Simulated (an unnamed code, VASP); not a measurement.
## LiNbO3: VASP beside the unnamed code

```
Li Nb O
1.0
     2.60855    1.50604    4.47574
    -2.60855    1.50604    4.47574
     0.00000   -3.01209    4.47574
Li Nb O
2 2 6
Direct
  0.28159 0.28159 0.28159
  0.78159 0.78159 0.78159
  0.00049 0.00049 0.00049
  0.50049 0.50049 0.50049
  0.11046 0.35803 0.72110
  0.72110 0.11046 0.35803
  0.35803 0.72110 0.11046
  0.22110 0.85803 0.61046
  0.85803 0.61046 0.22110
  0.61046 0.22110 0.85803
```

Alike in both runs: task single point; functional PBE; k mesh 6 × 6 × 6; occupations gaussian, width 0.05 eV; no spin polarisation.

|  | VASP | unnamed code |
| --- | --- | --- |
| version | VASP 6.6.1 | unnamed code |
| potentials or method | VASP PAW PBE potentials, release 64 (Li_sv, Nb_sv, O) | scalar-relativistic, plane waves, PAW |
| plane-wave cutoff (eV) | 520 | 520 |
| valence electrons in the cell | 68 | 68 |

|  | VASP | unnamed code | unnamed code less VASP |
| --- | --- | --- | --- |
| gap on the k mesh at the Fermi level (eV) | 3.64 | 3.66 | +0.016 |
| least direct gap on the mesh (eV) | 3.72 | 3.73 | +0.014 |
| rms of the force components (eV/Å) | 0.138 | 0.134 | -0.0041 |

Atom by atom the forces differ by 0.012 eV/Å (rms over components).

Noted on VASP's run: the cutoff is under 1.25 times that of the potentials, so the pressure is a little rough.

Run times:

- unnamed code: 5.2 s of wall time on 4 threads of an Arm Neoverse V1, started by `dft run input.yaml --threads 4 --pin off --max-ram 8192MiB --backend cpu --events-out ev --progress --plain --runs-dir out`.

Each time is that of a single run on a shared host, so it is rough. A time includes anything else that the run computed. The unnamed code was a development build. These times show the scale of the cost.
